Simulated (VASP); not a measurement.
Wanted: the native input for a VASP 6.6.1 run.

- Task: relaxation of cell and atoms
- Functional: PBE
- Potentials or basis: VASP PAW PBE potentials, release 64 (Mg_sv)
- Cutoff: 840 eV
- k mesh: 12 × 12 × 4
- Occupations: gaussian, width 0.1 eV
- Spin: no spin polarisation
- Dipole correction: no
- Further INCAR settings: ALGO = Normal; EDIFF = 1e-07; IBRION = 2; EDIFFG = -0.025; NSW = 90; ISIF = 3

The structure of Mg lies in POSCAR:

```
Mg
1.0
    3.0654294321      0.0000000000      0.0000000000
   -1.5327147160      2.6547397617      0.0000000000
    0.0000000000      0.0000000000     10.1471029457
Mg
2
Direct
    0.3333333333      0.6666666667      0.8570543588
    0.6666666667      0.3333333333      0.1429456412
```

This cell differs from its parent crystal: atoms taken out.

One way to write it, as run:

INCAR

```
PREC = Accurate
ENCUT = 840
EDIFF = 1E-7
ISMEAR = 0
SIGMA = 0.1
LREAL = False
LASPH = True
NELM = 120
ALGO = Normal
ISIF = 3
LWAVE = False
LCHARG = False
GGA = PE
IBRION = 2
NSW = 90
EDIFFG = -0.025
GGA_COMPAT = False
NELMIN = 4
```

KPOINTS

```
Automatic mesh
0
Gamma
  12 12 4
```

Potentials or basis: VASP PAW PBE potentials, release 64 (Mg_sv).

Launch:

```console
$ cat potpaw_PBE.64/Mg_sv/POTCAR > POTCAR
$ mpirun -np 1 vasp_std > vasp.out
```

Results of the run:

```json
{"Relaxed volume": "22.75 Å³/atom", "Relaxed cell": "a = 3.167 Å, b = 3.167 Å, c = 5.240 Å, α = 90.00°, β = 90.00°, γ = 120.00°", "Space group after relaxing (to 0.1 Å)": "P6_3/mmc (No. 194)", "Energy gained by relaxing": "316.2 meV/atom", "Ionic steps": "40", "Pressure after relaxing": "0.1 GPa", "Band gap on the k mesh": "zero (bands 10 and 11 overlap by 2.46 eV)"}
```

Caveat: the cell differs from its parent crystal (atoms taken out); the volume moved by over 15 % at a fixed basis, so the end points are rough; the relaxation moved the vacuum too, so the length across it says nothing of the material.

It took 53 min on 1 thread of Intel(R) Xeon(R) Platinum 8488C (Sapphire Rapids), with other jobs on the host, peak memory 0.38 GiB.
